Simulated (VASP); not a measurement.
# CoW2 (P-62m) in VASP: further runs

Runs on CoW2. Level: PBE. Tasks: single point.

All numbers are computed with VASP 6.6.1; they aren't measurements. Logs are shortened: lines on timing, memory, paths and dates and some standing lists are left out, and cuts for length are marked.

## 1. The cell of the first run

Symmetry: P-62m, No. 189, hexagonal system. The conventional cell has a = 4.767 Å, b = 4.767 Å, c = 4.392 Å, α = 90.00°, β = 90.00°, γ = 120.00°. Co (site symmetry -6) has 9 W at 2.70 to 2.75 Å and 3 Co at 2.75 Å within 3.6 Å. W (site symmetry -62m) has 6 W at 2.73 Å and 6 Co at 2.75 Å within 3.6 Å. Within 3.6 Å of W (site symmetry m2m) lie 4 Co at 2.70 Å and 8 W at 2.72 to 2.81 Å.

## 2. Single point, PBE

INCAR reads:

```
SYSTEM = CoW2
  PREC = Accurate
  ENCUT = 520
  EDIFF = 1E-6
  ISMEAR = 0
  SIGMA = 0.1
  LREAL = .False.
  LASPH = .True.
  NELM = 100
  ALGO = Fast
  ISIF = 2
  LWAVE = .False.
  LCHARG = .False.
  GGA = PE
  NBANDS = 46
```

KPOINTS reads:

```
Automatic mesh
0
Gamma
  12 12 8
  0 0 0
```

POSCAR reads:

```
CoW2
1.0
    4.7671621830      0.0000000000      0.0000000000
   -2.3835810915      4.1284835544      0.0000000000
    0.0000000000      0.0000000000      4.3917244091
Co W
2 4
Direct
    0.6666666667      0.3333333333      0.0000000000
    0.3333333333      0.6666666667      0.0000000000
    0.0000000000      0.0000000000      0.0000000000
    0.3406914552      0.0000000000      0.5000000000
    0.0000000000      0.3406914552      0.5000000000
    0.6593085448      0.6593085448      0.5000000000
```

Potentials or basis: VASP PAW PBE potentials, release 64 (Co, W_sv).

The run is started by

```bash
cat potpaw_PBE.64/Co/POTCAR potpaw_PBE.64/W_sv/POTCAR > POTCAR
mpirun -np 1 vasp_std > vasp.out
```

OUTCAR:

```text
SYSTEM = CoW2
   PREC = Accurate
   ENCUT = 520
   EDIFF = 1E-6
   ISMEAR = 0
   LREAL = .False.
   LASPH = .True.
   NELM = 100
   ISIF = 2
   GGA = PE

 ion  position               nearest neighbor table
   1  0.667  0.333  0.000-   5 2.70   5 2.70   4 2.70   4 2.70   6 2.70   6 2.70   2 2.75   3 2.75
                             2 2.75   3 2.75   3 2.75   2 2.75
   2  0.333  0.667  0.000-   4 2.70   4 2.70   5 2.70   5 2.70   6 2.70   6 2.70   1 2.75   3 2.75
                             1 2.75   3 2.75   3 2.75   1 2.75
   3  0.000  0.000  0.000-   5 2.73   6 2.73   5 2.73   6 2.73   4 2.73   4 2.73   1 2.75   2 2.75
                             2 2.75   1 2.75   1 2.75   2 2.75
   4  0.341  0.000  0.500-   2 2.70   2 2.70   1 2.70   1 2.70   6 2.72   5 2.72   6 2.72   5 2.72
                             3 2.73   3 2.73   5 2.81   6 2.81
   5  0.000  0.341  0.500-   1 2.70   1 2.70   2 2.70   2 2.70   4 2.72   4 2.72   6 2.72   6 2.72
                             3 2.73   3 2.73   6 2.81   4 2.81
   6  0.659  0.659  0.500-   1 2.70   1 2.70   2 2.70   2 2.70   4 2.72   4 2.72   5 2.72   5 2.72
                             3 2.73   3 2.73   5 2.81   4 2.81

  LATTYP: Found a hexagonal cell.
 ALAT       =     4.7671621830
 C/A-ratio  =     0.9212450176

  Lattice vectors:

 A1 = (   4.7671621830,   0.0000000000,   0.0000000000)
 A2 = (  -2.3835810915,   4.1284835544,   0.0000000000)
 A3 = (   0.0000000000,   0.0000000000,   4.3917244091)

Analysis of symmetry for initial positions (statically):
=====================================================================
 Subroutine PRICEL returns:
 Original cell was already a primitive cell.

 Routine SETGRP: Setting up the symmetry group for a
 hexagonal supercell.

 Subroutine GETGRP returns: Found 12 space group operations
 (whereof 12 operations were pure point group operations)
 out of a pool of 24 trial point group operations.

The static configuration has the point symmetry D_3h.

Analysis of symmetry for dynamics (positions and initial velocities):
=====================================================================
 Subroutine PRICEL returns:
 Original cell was already a primitive cell.

 Routine SETGRP: Setting up the symmetry group for a
 hexagonal supercell.

 Subroutine GETGRP returns: Found 12 space group operations
 (whereof 12 operations were pure point group operations)
 out of a pool of 24 trial point group operations.

The dynamic configuration has the point symmetry D_3h.

 Subroutine INISYM returns: Found 12 space group operations
 (whereof 12 operations are pure point group operations),
 and found     1 'primitive' translations

----------------------------------------------------------------------------------------

                                     Primitive cell

  volume of cell :      86.4342

  direct lattice vectors                    reciprocal lattice vectors
     4.767162183  0.000000000  0.000000000     0.209768403  0.121109844  0.000000000
    -2.383581091  4.128483554  0.000000000     0.000000000  0.242219688  0.000000000
     0.000000000  0.000000000  4.391724409     0.000000000  0.000000000  0.227700991

  length of vectors
     4.767162183  4.767162183  4.391724409     0.242219688  0.242219688  0.227700991

  position of ions in fractional coordinates (direct lattice)
     0.666666667  0.333333333  0.000000000
     0.333333333  0.666666667  0.000000000
     0.000000000  0.000000000  0.000000000
     0.340691455  0.000000000  0.500000000
     1.000000000  0.340691455  0.500000000
     0.659308545  0.659308545  0.500000000

  ion indices of the primitive-cell ions
   primitive index   ion index
                 1           1
                 2           2
                 3           3
                 4           4
                 5           5
                 6           6

----------------------------------------------------------------------------------------

 KPOINTS: Automatic mesh

Automatic generation of k-mesh.
 Grid dimensions read from file:
 generate k-points for:   12   12    8

 Generating k-lattice:

  Cartesian coordinates                     Fractional coordinates (reciprocal lattice)
     0.017480700  0.010092487  0.000000000     0.083333333 -0.000000000  0.000000000
     0.000000000  0.020184974  0.000000000     0.000000000  0.083333333  0.000000000
     0.000000000  0.000000000  0.028462624     0.000000000  0.000000000  0.125000000

  Length of vectors
     0.020184974  0.020184974  0.028462624

  Shift w.r.t. Gamma in fractional coordinates (k-lattice)
     0.000000000  0.000000000  0.000000000

 Subroutine IBZKPT returns following result:
 ===========================================

 Found     95 irreducible k-points:

 Following reciprocal coordinates:
            Coordinates               Weight
  0.000000  0.000000  0.000000      1.000000
  0.083333  0.000000  0.000000      6.000000
  0.166667  0.000000  0.000000      6.000000
  0.250000  0.000000  0.000000      6.000000
  0.333333  0.000000  0.000000      6.000000
  0.416667 -0.000000  0.000000      6.000000
[... 16 lines left out ...]
  0.250000  0.000000  0.125000     12.000000
  0.333333  0.000000  0.125000     12.000000
 [... further k-points ...]
   k-points           NKPTS =     95   k-points in BZ     NKDIM =     95   number of bands    NBANDS=     46
   number of dos      NEDOS =    301   number of ions     NIONS =      6
   total plane-waves  NPLWV =  46656
   dimension x,y,z NGX =    36 NGY =   36 NGZ =   36
   dimension x,y,z NGXF=    72 NGYF=   72 NGZF=   72
   ions per type =               2   4
   NGX,Y,Z   is equivalent  to a cutoff of  12.55, 12.55, 13.63 a.u.
   NGXF,Y,Z  is equivalent  to a cutoff of  25.11, 25.11, 27.26 a.u.
 SYSTEM =  CoW2
   PREC   = accura    normal or accurate (medium, high low for compatibility)
   ISTART =      0    job   : 0-new  1-cont  2-samecut
   ICHARG =      2    charge: 1-file 2-atom 10-const
   ISPIN  =      1    spin polarized calculation?
   LNONCOLLINEAR =      F non collinear calculations
   LSORBIT =      F    spin-orbit coupling
   LASPH  =      T    aspherical Exc in radial PAW
   ENCUT  =  520.0 eV  38.22 Ry    6.18 a.u.   8.86  8.86  8.17*2*pi/ulx,y,z
   NELM   =    100;   NELMIN=  2; NELMDL= -5     # of ELM steps
   EDIFF  = 0.1E-05   stopping-criterion for ELM
   LREAL  =      F    real-space projection
   EDIFFG = 0.1E-04   stopping-criterion for IOM
   NSW    =      0    number of steps for IOM
   IBRION =     -1    ionic relax: 0-MD 1-quasi-New 2-CG
   NFREE  =      0    steps in history (QN), initial steepest desc. (CG)
   ISIF   =      2    stress and relaxation
   ISYM   =      2    0-nonsym 1-usesym 2-fastsym
   POTIM  = 0.5000    time-step for ionic-motion
   TEBEG  =    0.0;   TEEND  =   0.0 temperature during run
   PSTRESS=    0.0 pullay stress
   NELECT =      74.0000    total number of electrons
   NUPDOWN=      -1.0000    fix difference up-down
   EMIN   =  10.00;   EMAX   =-10.00  energy-range for DOS
   EFERMI =   0.00;   METHOD = LEGACY
   ISMEAR =     0;   SIGMA  =   0.10  broadening in eV -4-tet -1-fermi 0-gaus
   EFERMI_NEDOS =   21; number of points for ismear=-14 and -15
   IALGO  =     68    algorithm
   IMIX   =      4    mixing-type and parameters
     AMIX     =   0.40;   BMIX     =  1.00
     AMIX_MAG =   1.60;   BMIX_MAG =  1.00
  volume/ion in A,a.u.               =      14.41        97.21
  Fermi-wavevector in a.u.,A,eV,Ry     =   1.554498  2.937576 32.877996  2.416465
  Thomas-Fermi vector in A             =   2.658576
   LORBIT       =      0    0 simple, 1 ext, 2 COOP (PROOUT), +10 PAW based schemes
   GGA     = PE    functional components
   LHFCALC =     F    Hartree Fock is set to
   AEXX    =    0.0000 exact exchange contribution
   IVDW    =     0    specifies the selected vdW correction
   LEPSILON=     F    determine dielectric tensor
   LRPA    =     F    only Hartree local field effects (RPA)
 non-spin polarized calculation
 RMM-DIIS sequential band-by-band and
 Gauss-broadening in eV      SIGMA  =   0.10
  energy-cutoff  :      520.00
  volume of cell :       86.43
 maximum number of plane-waves:      2355
 NGX is ok and might be reduce to    36
   NGX = 17   NGY = 17   NGZ = 17

 number of electron      74.0000021 magnetization

 Free energy of the ion-electron system (eV)
  ---------------------------------------------------
  ext. energy  EPLUGINS =         0.00000000
  ---------------------------------------------------
  free energy    TOTEN  =       -64.08494916 eV

  energy without entropy =      -64.05383228  energy(sigma->0) =      -64.06939072

 E-fermi :  10.4236     XC(G=0): -13.4674

 val. band max:       10.4228584266   @ k =   0.3333   0.2500   0.5000
 cond. band min:      10.4273372151   @ k =   0.3333   0.0833   0.0000
 fundamental gap:      0.0044787886
 Fermi energy:        10.4235687724

 k-point     1 :       0.0000    0.0000    0.0000
  band No.  band energies     occupation
      1     -63.1759      2.00000
      2     -63.0277      2.00000
      3     -63.0277      2.00000
      4     -63.0101      2.00000
      5     -27.8139      2.00000
      6     -27.7113      2.00000
[... 38 lines left out ...]
     45      13.5448      0.00000
     46      13.8247      0.00000

 k-point     2 :       0.0833    0.0000    0.0000
  band No.  band energies     occupation
      1     -63.1733      2.00000
      2     -63.0317      2.00000
      3     -63.0291      2.00000
      4     -63.0073      2.00000
      5     -27.8090      2.00000
      6     -27.7924      2.00000
[... 38 lines left out ...]
     45      13.5018      0.00000
     46      13.8299      0.00000

 k-point     3 :       0.1667    0.0000    0.0000
  band No.  band energies     occupation
      1     -63.1657      2.00000
      2     -63.0404      2.00000
      3     -63.0331      2.00000
      4     -63.0024      2.00000
      5     -27.8623      2.00000
      6     -27.7952      2.00000
[... 1018 lines left out ...]
     45      13.8722      0.00000
     46      14.1575      0.00000

 k-point    24 :       0.3333    0.0000    0.1250
  band No.  band energies     occupation
      1     -63.1360      2.00000
      2     -63.0647      2.00000
      3     -63.0431      2.00000
      4     -62.9981      2.00000
      5     -27.9777      2.00000
      6     -27.7844      2.00000
[... 38 lines left out ...]
     45      13.9243      0.00000
     46      14.4139      0.00000

 [... further k-points ...]

------------------------ aborting loop because EDIFF is reached ----------------------------------------

  FORCE on cell =-STRESS in cart. coord.  units (eV):
  Direction    XX          YY          ZZ          XY          YZ          ZX
  --------------------------------------------------------------------------------------
  -------------------------------------------------------------------------------------
  Total        0.2504724      0.2504724      0.2258339      0.0000000      0.0000000     -0.0000000
  in kB        4.6428535      4.6428535      4.1861434      0.0000000      0.0000000     -0.0000000
  external PRESSURE =       4.4906168 kB  Pullay stress =       0.0000000 kB

 VOLUME and BASIS-vectors are now :
 -----------------------------------------------------------------------------
  energy-cutoff  :      520.00
  volume of cell :       86.43
      direct lattice vectors                 reciprocal lattice vectors
     4.767162183  0.000000000  0.000000000     0.209768403  0.121109844  0.000000000
    -2.383581091  4.128483554  0.000000000     0.000000000  0.242219688  0.000000000
     0.000000000  0.000000000  4.391724409     0.000000000  0.000000000  0.227700991

 POSITION                                       TOTAL-FORCE (eV/Angst)
 -----------------------------------------------------------------------------------
      2.38358      1.37616      0.00000         0.000000     -0.000000      0.000000
     -0.00000      2.75232      0.00000         0.000000     -0.000000      0.000000
      0.00000      0.00000      0.00000         0.000000     -0.000000      0.000000
      1.62413      0.00000      2.19586        -0.007645     -0.000000      0.000000
     -0.81207      1.40654      2.19586         0.003823     -0.006621      0.000000
      1.57152      2.72194      2.19586         0.003823      0.006621      0.000000
 -----------------------------------------------------------------------------------
    total drift:                               -0.000002     -0.000003     -0.000000

  FREE ENERGIE OF THE ION-ELECTRON SYSTEM (eV)
  ---------------------------------------------------
  free  energy   TOTEN  =       -64.0849491620 eV

  energy  without entropy=      -64.0538322761  energy(sigma->0) =      -64.06939072
```

It took 19 min on 1 thread of AMD EPYC 7R13, shared host; peak memory 0.39 GiB.

What came out:

* Free energy: -64.0849 eV
* Pressure: 0.4 GPa
* Largest force: 0.008 eV/Å
* Band gap on the k mesh: zero (bands 37 and 38 overlap by 0.65 eV)

Forces on the atoms (eV/Å):
```
Co   0.000  0.000  0.000
Co   0.000  0.000  0.000
W    0.000  0.000  0.000
W   -0.008  0.000  0.000
W    0.004 -0.007  0.000
W    0.004  0.007  0.000
```

Caveat: spin-orbit coupling is left out, which moves the levels of the heavy elements; the run has no spin polarisation. Spin polarisation is off, so any magnetic state and its effect on volume and gap are missing.

## 3. Single point, PBE, collinear spin, ferromagnetic start

INCAR reads:

```
SYSTEM = CoW2
  PREC = Accurate
  ENCUT = 520
  EDIFF = 1E-7
  ISMEAR = 0
  SIGMA = 0.1
  LREAL = .False.
  LASPH = .True.
  NELM = 150
  ALGO = Fast
  ISIF = 2
  LWAVE = .False.
  LCHARG = .False.
  ISPIN = 2
  MAGMOM = 3 3 0 0 0 0
  LORBIT = 11
  LMAXMIX = 4
  GGA = PE
  NBANDS = 50
```

KPOINTS reads:

```
Automatic mesh
0
Gamma
  6 6 4
  0 0 0
```

POSCAR reads:

```
CoW2
1.0
    4.7646815982      0.0000000000      0.0000000000
   -2.3823407991      4.1263353050      0.0000000000
    0.0000000000      0.0000000000      4.3963240463
Co W
2 4
Direct
    0.6666666667      0.3333333333      0.0000000000
    0.3333333333      0.6666666667      0.0000000000
    0.0000000000      0.0000000000      0.0000000000
    0.3411344164      0.0000000000      0.5000000000
    0.0000000000      0.3411344164      0.5000000000
    0.6588655836      0.6588655836      0.5000000000
```

Potentials or basis: VASP PAW PBE potentials, release 64 (Co, W_sv).

The run is started by

```bash
cat potpaw_PBE.64/Co/POTCAR potpaw_PBE.64/W_sv/POTCAR > POTCAR
mpirun -np 1 vasp_std > vasp.out
```

It took 8.1 min on 1 thread of AMD EPYC 7R13, shared host; peak memory 0.29 GiB.

It converged, with:

```yaml
Free_energy: -64.1120 eV
Pressure: 0.3 GPa
Largest_force: 0.044 eV/Å
Band_gap_on_the_k_mesh: zero (filled and empty bands overlap)
Net_moment: 0.00 μB per cell
Valence_electrons_inside_the_program's_atomic_spheres: Co 8.27; W 12.06, 12.14 (each value once)
```

Forces in eV/Å, atoms in the order of the input:
```
Co   0.000  0.000  0.000
Co   0.000  0.000  0.000
W    0.000  0.000  0.000
W   -0.044  0.000  0.000
W    0.022 -0.038  0.000
W    0.022  0.038  0.000
```

Levels at points of the mesh, in eV from the Fermi level:
Spin up:
```
           k point  band 33  band 34  band 35  band 36  band 37  band 38  band 39  band 40  band 41  band 42
(0.00, 0.00, 0.00)    -0.99    -0.22    -0.22    -0.07    -0.07     0.13     0.13     0.81     0.94     2.92
(0.50, 0.00, 0.00)    -1.06    -0.78    -0.58    -0.51    -0.29    -0.12     0.23     0.71     1.66     2.15
(0.00, 0.00, 0.50)    -1.20    -1.20    -1.04    -1.04     0.14     0.14     0.36     0.36     0.63     1.29
(0.50, 0.00, 0.50)    -0.76    -0.44    -0.43     0.03     0.33     0.55     1.11     1.45     1.83     1.94
```
Spin down:
```
           k point  band 33  band 34  band 35  band 36  band 37  band 38  band 39  band 40  band 41  band 42
(0.00, 0.00, 0.00)    -0.99    -0.22    -0.22    -0.07    -0.07     0.13     0.13     0.81     0.94     2.92
(0.50, 0.00, 0.00)    -1.06    -0.78    -0.58    -0.51    -0.29    -0.12     0.23     0.71     1.66     2.15
(0.00, 0.00, 0.50)    -1.20    -1.20    -1.04    -1.04     0.14     0.14     0.36     0.36     0.63     1.29
(0.50, 0.00, 0.50)    -0.76    -0.44    -0.43     0.03     0.33     0.55     1.11     1.45     1.83     1.94
```

Caveat: spin-orbit coupling is left out, which moves the levels of the heavy elements.

## 4. Single point, PBE, collinear spin, ferromagnetic start

This run uses another cell than the first one, of 15.04 Å³/atom.

INCAR reads:

```
  PREC = Accurate
  ENCUT = 520
  EDIFF = 1E-6
  ISMEAR = 0
  SIGMA = 0.1
  LREAL = False
  LASPH = True
  NELM = 150
  ALGO = Normal
  ISIF = 2
  LWAVE = False
  LCHARG = True
  ISPIN = 2
  MAGMOM = 3 3 0 0 0 0
  LORBIT = 11
  LMAXMIX = 4
  GGA = PE
  LELF = True
  LVHAR = True
  NBANDS = 50
```

KPOINTS reads:

```
Automatic mesh
0
Gamma
  6 6 4
```

POSCAR reads:

```
CoW2
1.0
    4.8381412600      0.0000000000      0.0000000000
   -2.4190706300      4.1899532400      0.0000000000
    0.0000000000      0.0000000000      4.4514719500
Co W
2 4
Direct
    0.6666666700      0.3333333300      0.0000000000
    0.3333333300      0.6666666700      0.0000000000
    0.0000000000      0.0000000000      0.0000000000
    0.3333333300      0.0000000000      0.5000000000
    0.0000000000      0.3333333300      0.5000000000
    0.6666666700      0.6666666700      0.5000000000
```

The run is started by

```bash
cat potpaw_PBE.64/Co/POTCAR potpaw_PBE.64/W_sv/POTCAR > POTCAR
mpirun -np 1 vasp_std > vasp.out
```

Wall time 7 min (1 thread of AMD EPYC 7R13, shared host); peak memory 0.3 GiB.

The run converged. Its results:

```yaml
Free_energy: -63.9571 eV
Pressure: -9.9 GPa
Largest_force: 0.673 eV/Å
Band_gap_on_the_k_mesh: zero (filled and empty bands overlap)
Net_moment: 0.00 μB per cell
Valence_electrons_inside_the_program's_atomic_spheres: Co 8.18; W 12.00, 12.04 (each value once)
```

Forces in eV/Å, atoms in the order of the input:
```
Co   0.000  0.000  0.000
Co   0.000  0.000  0.000
W    0.000  0.000  0.000
W    0.673  0.000  0.000
W   -0.336  0.582  0.000
W   -0.336 -0.582  0.000
```

Stress tensor (GPa, compression positive):
```
-10.27   0.00   0.00
  0.00 -10.27   0.00
  0.00   0.00  -9.04
```

Levels at points of the mesh, in eV from the Fermi level:
Spin up:
```tsv
k point	band 33	band 34	band 35	band 36	band 37	band 38	band 39	band 40	band 41	band 42
(0.00, 0.00, 0.00)	-0.91	-0.22	-0.22	-0.05	-0.05	0.13	0.13	0.74	0.84	2.72
(0.50, 0.00, 0.00)	-0.98	-0.80	-0.53	-0.46	-0.27	0.01	0.28	0.58	1.57	1.93
(0.00, 0.00, 0.50)	-1.13	-1.13	-0.97	-0.97	0.13	0.13	0.41	0.41	0.62	1.17
(0.50, 0.00, 0.50)	-0.71	-0.42	-0.41	0.00	0.25	0.61	1.08	1.39	1.65	1.70
```
Spin down:
| k point | band 35 | band 36 | band 37 | band 38 | band 39 | band 40 |
| --- | --- | --- | --- | --- | --- | --- |
| (0.00, 0.00, 0.00) | -0.22 | -0.05 | -0.05 | 0.13 | 0.13 | 0.74 |
| (0.50, 0.00, 0.00) | -0.53 | -0.46 | -0.27 | 0.01 | 0.28 | 0.58 |
| (0.00, 0.00, 0.50) | -0.97 | -0.97 | 0.13 | 0.13 | 0.41 | 0.41 |
| (0.50, 0.00, 0.50) | -0.41 | 0.00 | 0.25 | 0.61 | 1.08 | 1.39 |

Caveat: the cell stands under tension; spin-orbit coupling is left out, which moves the levels of the heavy elements.
